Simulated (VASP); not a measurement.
A run of VASP 6.6.1 is set up as follows.

File INCAR:

```
PREC = Accurate
ENCUT = 520
EDIFF = 1E-6
ISMEAR = 0
SIGMA = 0.2
LREAL = False
LASPH = True
NELM = 100
ALGO = Fast
ISIF = 2
LWAVE = False
LCHARG = True
GGA = PE
LELF = True
LVHAR = True
NBANDS = 64
```

File KPOINTS:

```
Automatic mesh
0
Gamma
  3 3 3
```

POSCAR

```
GaMo
1.0
    5.2682550803      0.0000000000      0.0000000000
    0.0000000000      5.2682550803      0.0000000000
    0.0000000000      0.0000000000      5.2682550803
Ga Mo
4 4
Direct
    0.6779935709      0.6779935709      0.6779935709
    0.3220064291      0.3220064291      0.6779935709
    0.3220064291      0.6779935709      0.3220064291
    0.6779935709      0.3220064291      0.3220064291
    0.0000000000      0.0000000000      0.0000000000
    0.5000000000      0.0000000000      0.0000000000
    0.0000000000      0.5000000000      0.0000000000
    0.0000000000      0.0000000000      0.5000000000
```

Potentials or basis: VASP PAW PBE potentials, release 64 (Ga_d, Mo_sv).

Launch:

```bash
$ cat potpaw_PBE.64/Ga_d/POTCAR potpaw_PBE.64/Mo_sv/POTCAR > POTCAR
$ mpirun -np 1 vasp_std > vasp.out
```

(1) What does it give for the largest force?

(2) What does it give for the band gap on the k mesh?

(3) Estimate the pressure.

Results:

(1) 0.135 eV/Å.

(2) zero (bands 54 and 55 overlap by 0.85 eV).

(3) 0.1 GPa.

Caveat: the k points lie up to 0.40 Å⁻¹ apart, too coarse for converged energies and pressures of a metal.

The PBE single point behind this (8 atoms in its input) took 58 s (wall time) on one MPI rank of Intel Xeon 6975P-C (Granite Rapids). The host was shared with other jobs.
